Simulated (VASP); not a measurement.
Crystal: VN.

```
CELL_PARAMETERS angstrom
0.00000 2.04000 2.04000
2.04000 0.00000 2.04000
2.04000 2.04000 0.00000
ATOMIC_POSITIONS crystal
V 0.00000 0.00000 0.00000
N 0.50000 0.50000 0.50000
```

| Property | Result |
| --- | --- |
| Program | VASP 6.6.1 |
| Task | relaxation of cell and atoms |
| Functional | PBE |
| Potentials or basis | VASP PAW PBE potentials, release 64 (V_sv, N) |
| Cutoff | 600 eV |
| k mesh | 8 × 8 × 8 |
| Occupations | gaussian, width 0.1 eV |
| Spin | no spin polarisation |

At the start: pressure 9.7 GPa; volume 8.49 Å³/atom.

Where does the relaxation end?

Over 3 steps the energy falls by 7.4 meV/atom and the volume is 8.74 Å³/atom (+3.0 %); space group Fm-3m (No. 225, to 0.1 Å) before and after.

Step by step:
```csv
step,energy change (eV),largest force (eV/Å),pressure (GPa),volume (Å³)
1,0.0000,0.0000,9.68,16.98
2,0.0177,0.0000,-12.62,18.27
3,-0.0147,0.0000,-0.13,17.49
```

Final structure:
```yaml
crystal:
  lattice:
    - [0.00000, 2.06008, 2.06008]
    - [2.06008, 0.00000, 2.06008]
    - [2.06008, 2.06008, 0.00000]
  atoms:
    - { symbol: V, position: [0.00000, 0.00000, 0.00000] }
    - { symbol: N, position: [0.50000, 0.50000, 0.50000] }
```

Caveat: the highest band is partly filled, so the run has too few bands; the run has no spin polarisation.

The PBE cell relaxation behind this (2 atoms in its input) took 42 s of wall time on one MPI rank of Intel Xeon 8259CL. Command: `mpirun -np 1 vasp_std > vasp.out`. The host was shared with other jobs.
